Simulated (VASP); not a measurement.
# SnO (Pmn2_1) in VASP: single point with PBE+D3(BJ)

Aim: the single point of SnO with PBE+D3(BJ).

All numbers are computed with VASP 6.6.1; they aren't measurements. Logs are shortened: lines on timing, memory, paths and dates and some standing lists are left out, and cuts for length are marked.

**1. The cell of the first run**

Symmetry: Pmn2_1, No. 31, orthorhombic system. The conventional cell has a = 3.405 Å, b = 5.759 Å, c = 4.222 Å, α = 90.00°, β = 90.00°, γ = 90.00°. Within 2.9 Å of Sn (site symmetry m) lie 3 O at 2.18 Å. O (site symmetry m) has 3 Sn at 2.18 Å and 4 O at 2.99 Å within 3.0 Å.

**2. Single point, PBE+D3(BJ) (strain +0.0150 x Voigt [1, 1, 0, 0, 0, 0])**

INCAR reads:

```
SYSTEM = SnO
  ALGO = Normal
  EDIFF = 1E-6
  ENCUT = 1340
  GGA = PE
  GGA_COMPAT = .False.
  ISIF = 2
  ISMEAR = 0
  IVDW = 12
  LASPH = .True.
  LCHARG = .True.
  LELF = .True.
  LREAL = .False.
  LVHAR = .True.
  LWAVE = .False.
  NBANDS = 28
  NELM = 120
  PREC = Accurate
  SIGMA = 0.05
```

KPOINTS reads:

```
k-points
0
Gamma
  8 6 6
  0 0 0
```

POSCAR reads:

```
SnO
1.0
    3.4053300750      0.0000000000      0.0000000000
    0.0000000000      5.7592155600      0.0000000000
    0.0000000000      0.0000000000      4.2219700000
Sn O
2 2
Direct
    0.0000000000      0.2319090000      0.5131440000
    0.5000000000      0.7680910000      0.0131440000
    0.0000000000      0.8912500000      0.7368570000
    0.5000000000      0.1087500000      0.2368570000
```

Potentials or basis: VASP PAW PBE potentials, release 64 (Sn_d, O_h).

Launch:

```console
$ cat potpaw_PBE.64/Sn_d/POTCAR potpaw_PBE.64/O_h/POTCAR > POTCAR
$ mpirun -np 1 vasp_std > vasp.out
```

OUTCAR:

```text
SYSTEM = SnO
   EDIFF = 1E-6
   ENCUT = 1340
   GGA = PE
   ISIF = 2
   ISMEAR = 0
   IVDW = 12
   LASPH = .True.
   LREAL = .False.
   NELM = 120
   PREC = Accurate
 IVDW          = 12

 ion  position               nearest neighbor table
   1  0.000  0.232  0.513-   3 2.18   4 2.18   4 2.18
   2  0.500  0.768  0.013-   4 2.18   3 2.18   3 2.18
   3  0.000  0.891  0.737-   1 2.18   2 2.18   2 2.18
   4  0.500  0.109  0.237-   2 2.18   1 2.18   1 2.18

  LATTYP: Found a simple orthorhombic cell.
 ALAT       =     3.4053300750
 B/A-ratio  =     1.2398122670
 C/A-ratio  =     1.6912356315

  Lattice vectors:

 A1 = (  -3.4053300750,   0.0000000000,   0.0000000000)
 A2 = (   0.0000000000,   0.0000000000,   4.2219700000)
 A3 = (   0.0000000000,   5.7592155600,   0.0000000000)

Analysis of symmetry for initial positions (statically):
=====================================================================
 Subroutine PRICEL returns:
 Original cell was already a primitive cell.

 Routine SETGRP: Setting up the symmetry group for a
 simple orthorhombic supercell.

 Subroutine GETGRP returns: Found  4 space group operations
 (whereof  2 operations were pure point group operations)
 out of a pool of  8 trial point group operations.

The static configuration has the point symmetry C_1h.
 The point group associated with its full space group is C_2v.

Analysis of symmetry for dynamics (positions and initial velocities):
=====================================================================
 Subroutine PRICEL returns:
 Original cell was already a primitive cell.

 Routine SETGRP: Setting up the symmetry group for a
 simple orthorhombic supercell.

 Subroutine GETGRP returns: Found  4 space group operations
 (whereof  2 operations were pure point group operations)
 out of a pool of  8 trial point group operations.

The dynamic configuration has the point symmetry C_1h.
 The point group associated with its full space group is C_2v.

 Subroutine INISYM returns: Found  4 space group operations
 (whereof  2 operations are pure point group operations),
 and found     1 'primitive' translations

----------------------------------------------------------------------------------------

                                     Primitive cell

  volume of cell :      82.8014

  direct lattice vectors                    reciprocal lattice vectors
     3.405330075  0.000000000  0.000000000     0.293657290  0.000000000  0.000000000
     0.000000000  5.759215560  0.000000000     0.000000000  0.173634758  0.000000000
     0.000000000  0.000000000  4.221970000     0.000000000  0.000000000  0.236856254

  length of vectors
     3.405330075  5.759215560  4.221970000     0.293657290  0.173634758  0.236856254

  position of ions in fractional coordinates (direct lattice)
     0.000000000  0.231909000  0.513144000
     0.500000000  0.768091000  0.013144000
     0.000000000  0.891250000  0.736857000
     0.500000000  0.108750000  0.236857000

  ion indices of the primitive-cell ions
   primitive index   ion index
                 1           1
                 2           2
                 3           3
                 4           4

----------------------------------------------------------------------------------------

 KPOINTS: k-points

Automatic generation of k-mesh.
 Grid dimensions read from file:
 generate k-points for:    8    6    6

 Generating k-lattice:

  Cartesian coordinates                     Fractional coordinates (reciprocal lattice)
     0.036707161  0.000000000  0.000000000     0.125000000  0.000000000  0.000000000
     0.000000000  0.028939126  0.000000000     0.000000000  0.166666667  0.000000000
     0.000000000  0.000000000  0.039476042     0.000000000  0.000000000  0.166666667

  Length of vectors
     0.036707161  0.028939126  0.039476042

  Shift w.r.t. Gamma in fractional coordinates (k-lattice)
     0.000000000  0.000000000  0.000000000

 Subroutine IBZKPT returns following result:
 ===========================================

 Found     80 irreducible k-points:

 Following reciprocal coordinates:
            Coordinates               Weight
  0.000000  0.000000  0.000000      1.000000
  0.125000  0.000000  0.000000      2.000000
  0.250000  0.000000  0.000000      2.000000
  0.375000  0.000000  0.000000      2.000000
  0.500000  0.000000  0.000000      1.000000
  0.000000  0.166667  0.000000      2.000000
[... 16 lines left out ...]
  0.250000  0.000000  0.166667      4.000000
  0.375000  0.000000  0.166667      4.000000
 [... further k-points ...]
   k-points           NKPTS =     80   k-points in BZ     NKDIM =     80   number of bands    NBANDS=     28
   number of dos      NEDOS =    301   number of ions     NIONS =      4
   total plane-waves  NPLWV = 147000
   dimension x,y,z NGX =    42 NGY =   70 NGZ =   50
   dimension x,y,z NGXF=    84 NGYF=  140 NGZF=  100
   ions per type =               2   2
   NGX,Y,Z   is equivalent  to a cutoff of  20.50, 20.21, 19.69 a.u.
   NGXF,Y,Z  is equivalent  to a cutoff of  41.01, 40.41, 39.38 a.u.
 SYSTEM =  SnO
   PREC   = accura    normal or accurate (medium, high low for compatibility)
   ISTART =      0    job   : 0-new  1-cont  2-samecut
   ICHARG =      2    charge: 1-file 2-atom 10-const
   ISPIN  =      1    spin polarized calculation?
   LNONCOLLINEAR =      F non collinear calculations
   LSORBIT =      F    spin-orbit coupling
   LASPH  =      T    aspherical Exc in radial PAW
   ENCUT  = 1340.0 eV  98.49 Ry    9.92 a.u.  10.16 17.19 12.60*2*pi/ulx,y,z
   NELM   =    120;   NELMIN=  2; NELMDL= -5     # of ELM steps
   EDIFF  = 0.1E-05   stopping-criterion for ELM
   LREAL  =      F    real-space projection
   EDIFFG = 0.1E-04   stopping-criterion for IOM
   NSW    =      0    number of steps for IOM
   IBRION =     -1    ionic relax: 0-MD 1-quasi-New 2-CG
   NFREE  =      0    steps in history (QN), initial steepest desc. (CG)
   ISIF   =      2    stress and relaxation
   ISYM   =      2    0-nonsym 1-usesym 2-fastsym
   POTIM  = 0.5000    time-step for ionic-motion
   TEBEG  =    0.0;   TEEND  =   0.0 temperature during run
   PSTRESS=    0.0 pullay stress
   NELECT =      40.0000    total number of electrons
   NUPDOWN=      -1.0000    fix difference up-down
   EMIN   =  10.00;   EMAX   =-10.00  energy-range for DOS
   EFERMI =   0.00;   METHOD = LEGACY
   ISMEAR =     0;   SIGMA  =   0.05  broadening in eV -4-tet -1-fermi 0-gaus
   EFERMI_NEDOS =   21; number of points for ismear=-14 and -15
   IALGO  =     38    algorithm
   IMIX   =      4    mixing-type and parameters
     AMIX     =   0.40;   BMIX     =  1.00
     AMIX_MAG =   1.60;   BMIX_MAG =  1.00
  volume/ion in A,a.u.               =      20.70       139.69
  Fermi-wavevector in a.u.,A,eV,Ry     =   1.284544  2.427436 22.450332  1.650053
  Thomas-Fermi vector in A             =   2.416731
   LORBIT       =      0    0 simple, 1 ext, 2 COOP (PROOUT), +10 PAW based schemes
   GGA     = PE    functional components
   LHFCALC =     F    Hartree Fock is set to
   AEXX    =    0.0000 exact exchange contribution
   IVDW    =    12    specifies the selected vdW correction
   LEPSILON=     F    determine dielectric tensor
   LRPA    =     F    only Hartree local field effects (RPA)
 non-spin polarized calculation
 Gauss-broadening in eV      SIGMA  =   0.05
  energy-cutoff  :     1340.00
  volume of cell :       82.80
 maximum number of plane-waves:      9256
 NGX is ok and might be reduce to    42

 number of electron      40.0000001 magnetization

 Free energy of the ion-electron system (eV)
  ---------------------------------------------------
  ext. energy  EPLUGINS =         0.00000000
  ---------------------------------------------------
  free energy    TOTEN  =       -22.45021232 eV

  energy without entropy =      -22.45021232  energy(sigma->0) =      -22.45021232

 E-fermi :   4.9221     XC(G=0):  -9.3983

 val. band max:        4.7181931556   @ k =   0.0000   0.0000   0.0000
 cond. band min:       6.1602971873   @ k =   0.3750   0.5000   0.0000
 fundamental gap:      1.4421040317
 Fermi energy:         4.9220972780

 k-point     1 :       0.0000    0.0000    0.0000
  band No.  band energies     occupation
      1     -16.4066      2.00000
      2     -16.1437      2.00000
      3     -16.0765      2.00000
      4     -16.0540      2.00000
      5     -16.0298      2.00000
      6     -15.9974      2.00000
[... 20 lines left out ...]
     27      13.4135      0.00000
     28      14.0511      0.00000

 k-point     2 :       0.1250    0.0000    0.0000
  band No.  band energies     occupation
      1     -16.4001      2.00000
      2     -16.1336      2.00000
      3     -16.0803      2.00000
      4     -16.0696      2.00000
      5     -16.0359      2.00000
      6     -15.9984      2.00000
[... 20 lines left out ...]
     27      13.4089      0.00000
     28      14.1756      0.00000

 k-point     3 :       0.2500    0.0000    0.0000
  band No.  band energies     occupation
      1     -16.3922      2.00000
      2     -16.2017      2.00000
      3     -16.0610      2.00000
      4     -16.0545      2.00000
      5     -16.0393      2.00000
      6     -16.0044      2.00000
[... 20 lines left out ...]
     27      13.0400      0.00000
     28      14.3438      0.00000

 k-point     4 :       0.3750    0.0000    0.0000
  band No.  band energies     occupation
      1     -16.3889      2.00000
      2     -16.3009      2.00000
      3     -16.0459      2.00000
      4     -16.0306      2.00000
      5     -16.0239      2.00000
      6     -16.0126      2.00000
[... 20 lines left out ...]
     27      13.0864      0.00000
     28      14.4991      0.00000

 k-point     5 :       0.5000    0.0000    0.0000
  band No.  band energies     occupation
      1     -16.3658      2.00000
      2     -16.3658      2.00000
      3     -16.0365      2.00000
      4     -16.0365      2.00000
      5     -16.0123      2.00000
      6     -16.0123      2.00000
[... 20 lines left out ...]
     27      14.0156      0.00000
     28      14.0156      0.00000

 k-point     6 :       0.0000    0.1667    0.0000
  band No.  band energies     occupation
      1     -16.4049      2.00000
      2     -16.1446      2.00000
      3     -16.0751      2.00000
      4     -16.0533      2.00000
      5     -16.0304      2.00000
      6     -15.9991      2.00000
[... 463 lines left out ...]
      5     -16.0330      2.00000
      6     -16.0101      2.00000
[... 20 lines left out ...]
     27      13.8090      0.00000
     28      14.7343      0.00000

 k-point    22 :       0.1250    0.0000    0.1667
  band No.  band energies     occupation
      1     -16.3875      2.00000
      2     -16.1581      2.00000
      3     -16.0761      2.00000
      4     -16.0659      2.00000
      5     -16.0384      2.00000
      6     -16.0083      2.00000
[... 20 lines left out ...]
     27      13.9704      0.00000
     28      15.0367      0.00000

 k-point    23 :       0.2500    0.0000    0.1667
  band No.  band energies     occupation
      1     -16.3849      2.00000
      2     -16.2215      2.00000
      3     -16.0610      2.00000
      4     -16.0553      2.00000
      5     -16.0375      2.00000
      6     -16.0115      2.00000
[... 20 lines left out ...]
     27      13.7110      0.00000
     28      15.1151      0.00000

 k-point    24 :       0.3750    0.0000    0.1667
  band No.  band energies     occupation
      1     -16.3888      2.00000
      2     -16.3136      2.00000
      3     -16.0503      2.00000
      4     -16.0390      2.00000
      5     -16.0200      2.00000
      6     -16.0116      2.00000
[... 20 lines left out ...]
     27      13.7594      0.00000
     28      14.7434      0.00000

 [... further k-points ...]

------------------------ aborting loop because EDIFF is reached ----------------------------------------

 Edisp (eV)   -0.80080

 E8    (eV) :    -0.3496

  FORCE on cell =-STRESS in cart. coord.  units (eV):
  Direction    XX          YY          ZZ          XY          YZ          ZX
  --------------------------------------------------------------------------------------
  -------------------------------------------------------------------------------------
  Total      -2.05620    -1.75208    -1.44794     0.00000     0.00000     0.00000
  in kB     -39.78664   -33.90208   -28.01706     0.00000     0.00000     0.00000
  external pressure =      -33.90 kB  Pullay stress =        0.00 kB

 VOLUME and BASIS-vectors are now :
 -----------------------------------------------------------------------------
  energy-cutoff  :     1340.00
  volume of cell :       82.80
      direct lattice vectors                 reciprocal lattice vectors
     3.405330075  0.000000000  0.000000000     0.293657290  0.000000000  0.000000000
     0.000000000  5.759215560  0.000000000     0.000000000  0.173634758  0.000000000
     0.000000000  0.000000000  4.221970000     0.000000000  0.000000000  0.236856254

 POSITION                                       TOTAL-FORCE (eV/Angst)
 -----------------------------------------------------------------------------------
      0.00000      1.33561      2.16648         0.000000     -0.462728     -0.098407
      1.70267      4.42360      0.05549         0.000000      0.462728     -0.098407
      0.00000      5.13290      3.11099         0.000000      0.093896      0.098407
      1.70267      0.62631      1.00000         0.000000     -0.093896      0.098407
 -----------------------------------------------------------------------------------
    total drift:                                0.000000      0.000000     -0.000543

  FREE ENERGIE OF THE ION-ELECTRON SYSTEM (eV)
  ---------------------------------------------------
  free  energy   TOTEN  =       -23.2510122509 eV

  energy  without entropy=      -23.2510122508  energy(sigma->0) =      -23.25101225
```

Run time: 11 min. Hardware: 1 thread of Intel Xeon Platinum 8488C (Sapphire Rapids), shared host; peak memory 0.8 GiB.

Results:

| Item | Value |
| --- | --- |
| Free energy | -23.2510 eV |
| Pressure | -3.4 GPa |
| Largest force | 0.473 eV/Å |
| Band gap on the k mesh | 1.44 eV (least direct gap 2.13 eV) |
| Dispersion energy per atom | -0.200 eV |

Forces in eV/Å, atoms in the order of the input:
```
Sn   0.000 -0.463 -0.098
Sn   0.000  0.463 -0.098
O    0.000  0.094  0.098
O    0.000 -0.094  0.098
```

Levels at points of the mesh, in eV from the valence-band top:
```tsv
k point	band 17	band 18	band 19	band 20	band 21	band 22	band 23	band 24
(0.00, 0.00, 0.00)	-3.26	-2.49	-1.88	0.00	2.71	3.09	5.78	5.88
(0.50, 0.00, 0.00)	-2.39	-2.39	-1.24	-1.24	2.61	2.61	5.41	5.41
(0.00, 0.50, 0.00)	-3.62	-2.51	-1.48	-1.29	3.37	3.90	4.87	4.87
(0.50, 0.50, 0.00)	-2.45	-2.45	-0.91	-0.91	1.88	1.88	6.16	6.16
(0.00, 0.00, 0.50)	-3.04	-3.04	-1.54	-1.54	2.57	2.57	5.15	5.15
(0.50, 0.00, 0.50)	-3.02	-3.02	-1.06	-1.06	2.12	2.12	4.55	4.55
(0.00, 0.50, 0.50)	-2.74	-2.74	-1.44	-1.44	1.89	1.89	5.84	5.84
(0.50, 0.50, 0.50)	-3.27	-3.27	-0.45	-0.45	2.46	2.46	4.06	4.06
```

Caveat: the cell differs from its parent crystal (strain +0.0150 x Voigt [1, 1, 0, 0, 0, 0]); the cell stands under tension; spin-orbit coupling is left out, which moves the levels of the heavy elements. A k mesh can miss the band edges.
